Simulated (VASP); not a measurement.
# Zr2O3 (Pn-3m) in VASP: further runs, part 2 of 2

VASP 6.6.1. The steps go on from the part before.

## 3. Single point, PBE

This run uses another cell than the first one, of 13.81 Å³/atom.

File INCAR:

```
SYSTEM = Zr2O3
PREC = Accurate
ENCUT = 520
EDIFF = 1E-6
ISMEAR = -1
SIGMA = 0.06122561905347299
LREAL = .False.
LASPH = .True.
NELM = 60
ALGO = Normal
ISIF = 2
LWAVE = .False.
LCHARG = .False.
GGA = PE
NBANDS = 53
```

File KPOINTS:

```
regular mesh
0
Gamma
  11 11 11
  0 0 0
```

File POSCAR:

```
Zr2O3
1.0
    5.1688538985      0.0000000000      0.0000000000
    0.0000000000      5.1688538985      0.0000000000
    0.0000000000      0.0000000000      5.1688538985
Zr O
4 6
Direct
    0.2500000000      0.2500000000      0.2500000000
    0.7500000000      0.7500000000      0.2500000000
    0.7500000000      0.2500000000      0.7500000000
    0.2500000000      0.7500000000      0.7500000000
    0.5000000000      0.0000000000      0.0000000000
    0.0000000000      0.5000000000      0.0000000000
    0.0000000000      0.0000000000      0.5000000000
    0.5000000000      0.5000000000      0.0000000000
    0.5000000000      0.0000000000      0.5000000000
    0.0000000000      0.5000000000      0.5000000000
```

Potentials or basis: VASP PAW PBE potentials, release 64 (Zr_sv, O).

Started as:

```
> cat potpaw_PBE.64/Zr_sv/POTCAR potpaw_PBE.64/O/POTCAR > POTCAR
> mpirun -np 1 vasp_std > vasp.out
```

OUTCAR:

```text
SYSTEM = Zr2O3
   PREC = Accurate
   ENCUT = 520
   EDIFF = 1E-6
   ISMEAR = -1
   LREAL = .False.
   LASPH = .True.
   NELM = 60
   ISIF = 2
   GGA = PE

 ion  position               nearest neighbor table
   1  0.250  0.250  0.250-   5 2.24   6 2.24   7 2.24   8 2.24   9 2.24  10 2.24   2 3.65   3 3.65
                             4 3.65   3 3.65   4 3.65   2 3.65   4 3.65   4 3.65   2 3.65   3 3.65
   2  0.750  0.750  0.250-   5 2.24   6 2.24   7 2.24   8 2.24   9 2.24  10 2.24   1 3.65   3 3.65
                             4 3.65   3 3.65   4 3.65   1 3.65   3 3.65   3 3.65   1 3.65   4 3.65
   3  0.750  0.250  0.750-   5 2.24   6 2.24   7 2.24   8 2.24   9 2.24  10 2.24   1 3.65   2 3.65
                             4 3.65   1 3.65   2 3.65   2 3.65   4 3.65   2 3.65   1 3.65   4 3.65
   4  0.250  0.750  0.750-   5 2.24   6 2.24   7 2.24   8 2.24   9 2.24  10 2.24   1 3.65   2 3.65
                             3 3.65   1 3.65   2 3.65   1 3.65   3 3.65   1 3.65   2 3.65   3 3.65
   5  0.500  0.000  0.000-   1 2.24   2 2.24   3 2.24   4 2.24
   6  0.000  0.500  0.000-   1 2.24   2 2.24   3 2.24   4 2.24
   7  0.000  0.000  0.500-   1 2.24   2 2.24   3 2.24   4 2.24
   8  0.500  0.500  0.000-   1 2.24   2 2.24   3 2.24   4 2.24
   9  0.500  0.000  0.500-   1 2.24   2 2.24   3 2.24   4 2.24
  10  0.000  0.500  0.500-   1 2.24   2 2.24   3 2.24   4 2.24

  LATTYP: Found a simple cubic cell.
 ALAT       =     5.1688538985

  Lattice vectors:

 A1 = (   5.1688538985,   0.0000000000,   0.0000000000)
 A2 = (   0.0000000000,   5.1688538985,   0.0000000000)
 A3 = (   0.0000000000,   0.0000000000,   5.1688538985)

Analysis of symmetry for initial positions (statically):
=====================================================================
 Subroutine PRICEL returns:
 Original cell was already a primitive cell.

 Routine SETGRP: Setting up the symmetry group for a
 simple cubic supercell.

 Subroutine GETGRP returns: Found 48 space group operations
 (whereof 24 operations were pure point group operations)
 out of a pool of 48 trial point group operations.

The static configuration has the point symmetry T_d .
 The point group associated with its full space group is O_h .
[... 160 lines left out ...]
   LRPA    =     F    only Hartree local field effects (RPA)
 non-spin polarized calculation
  energy-cutoff  :      520.00
  volume of cell :      138.10
 maximum number of plane-waves:      3763
 NGX is ok and might be reduce to    40
   NGX = 19   NGY = 19   NGZ = 19

 number of electron      84.0000036 magnetization

 Free energy of the ion-electron system (eV)
  ---------------------------------------------------
  ext. energy  EPLUGINS =         0.00000000
  ---------------------------------------------------
  free energy    TOTEN  =       -93.33863654 eV

  energy without entropy =      -93.32218468  energy(sigma->0) =      -93.33041061

 E-fermi :   8.8141     XC(G=0): -11.0006

 val. band max:        8.7966736485   @ k =   0.4545   0.3636   0.3636
 cond. band min:       8.8198044467   @ k =   0.0909   0.0909   0.0909
 fundamental gap:      0.0231307981
 Fermi energy:         8.8141106618

 k-point     1 :       0.0000    0.0000    0.0000
  band No.  band energies     occupation
      1     -42.0819      2.00000
      2     -42.0366      2.00000
      3     -42.0366      2.00000
      4     -42.0366      2.00000
      5     -20.5801      2.00000
      6     -20.5801      2.00000
[... 1333 lines left out ...]
     52      11.1402      0.00000
     53      11.7933      0.00000

 [... further k-points ...]

------------------------ aborting loop because EDIFF is reached ----------------------------------------

  FORCE on cell =-STRESS in cart. coord.  units (eV):
  Direction    XX          YY          ZZ          XY          YZ          ZX
  --------------------------------------------------------------------------------------
  -------------------------------------------------------------------------------------
  Total       -8.5976416     -8.5976416     -8.5976416      0.0000000      0.0000000     -0.0000000
  in kB      -99.7486786    -99.7486786    -99.7486786      0.0000000      0.0000000     -0.0000000
  external PRESSURE =     -99.7486786 kB  Pullay stress =       0.0000000 kB

 VOLUME and BASIS-vectors are now :
 -----------------------------------------------------------------------------
  energy-cutoff  :      520.00
  volume of cell :      138.10
      direct lattice vectors                 reciprocal lattice vectors
     5.168853899  0.000000000  0.000000000     0.193466486  0.000000000  0.000000000
     0.000000000  5.168853899  0.000000000     0.000000000  0.193466486  0.000000000
     0.000000000  0.000000000  5.168853899     0.000000000  0.000000000  0.193466486

 POSITION                                       TOTAL-FORCE (eV/Angst)
 -----------------------------------------------------------------------------------
      1.29221      1.29221      1.29221         0.000000      0.000000      0.000000
      3.87664      3.87664      1.29221         0.000000     -0.000000     -0.000000
      3.87664      1.29221      3.87664         0.000000     -0.000000      0.000000
      1.29221      3.87664      3.87664         0.000000     -0.000000     -0.000000
      2.58443      0.00000      0.00000        -0.000000      0.000000      0.000000
      0.00000      2.58443      0.00000        -0.000000      0.000000      0.000000
      0.00000      0.00000      2.58443        -0.000000      0.000000      0.000000
      2.58443      2.58443      0.00000        -0.000000      0.000000      0.000000
      2.58443      0.00000      2.58443        -0.000000      0.000000      0.000000
      0.00000      2.58443      2.58443        -0.000000      0.000000      0.000000
 -----------------------------------------------------------------------------------
    total drift:                               -0.000000      0.000000     -0.000000

  FREE ENERGIE OF THE ION-ELECTRON SYSTEM (eV)
  ---------------------------------------------------
  free  energy   TOTEN  =       -93.3386365372 eV

  energy  without entropy=      -93.3221846805  energy(sigma->0) =      -93.33041061
```

OSZICAR:

```text
N       E                     dE             d eps       ncg     rms          rms(c)
DAV:   1     0.832217728684E+03    0.83222E+03   -0.46623E+04  5960   0.160E+03
DAV:   2    -0.377703477841E+02   -0.86999E+03   -0.84521E+03  7128   0.454E+02
DAV:   3    -0.107832273938E+03   -0.70062E+02   -0.69553E+02  8196   0.119E+02
DAV:   4    -0.112536039709E+03   -0.47038E+01   -0.46956E+01  9088   0.252E+01
DAV:   5    -0.112784884647E+03   -0.24884E+00   -0.24881E+00  7926   0.425E+00    0.375E+01
DAV:   6    -0.934335684509E+02    0.19351E+02   -0.11270E+02  7512   0.455E+01    0.157E+01
DAV:   7    -0.934044696380E+02    0.29099E-01   -0.83777E+00  8067   0.117E+01    0.875E+00
DAV:   8    -0.933355266436E+02    0.68943E-01   -0.75611E-01  6926   0.429E+00    0.125E+00
DAV:   9    -0.933375002361E+02   -0.19736E-02   -0.14786E-01  7776   0.138E+00    0.661E-01
DAV:  10    -0.933389420687E+02   -0.14418E-02   -0.42880E-02  7104   0.102E+00    0.250E-01
DAV:  11    -0.933392064627E+02   -0.26439E-03   -0.13413E-02  6952   0.499E-01    0.241E-01
DAV:  12    -0.933386429886E+02    0.56347E-03   -0.43065E-03  6976   0.265E-01    0.546E-02
DAV:  13    -0.933386447982E+02   -0.18096E-05   -0.14896E-04  7576   0.586E-02    0.225E-02
DAV:  14    -0.933386390610E+02    0.57372E-05   -0.14293E-05  6635   0.151E-02    0.130E-02
DAV:  15    -0.933386362897E+02    0.27713E-05   -0.18963E-05  6560   0.165E-02    0.183E-03
DAV:  16    -0.933386365372E+02   -0.24755E-06   -0.11581E-06  4075   0.504E-03
   1 F= -.93338637E+02 E0= -.93330411E+02  d E =-.164519E-01
```

Wall time 14 min (1 thread of Oxide Virtual Turin-like, shared host); peak memory 0.39 GiB.

What came out:

```
Free energy            : -93.3386 eV
Pressure               : -10.0 GPa
Band gap on the k mesh : zero (bands 42 and 43 overlap by 0.35 eV)
```

Caveat: the cell stands under tension.

The gap in the log of VASP goes by the Fermi energy; the results here count the filled bands.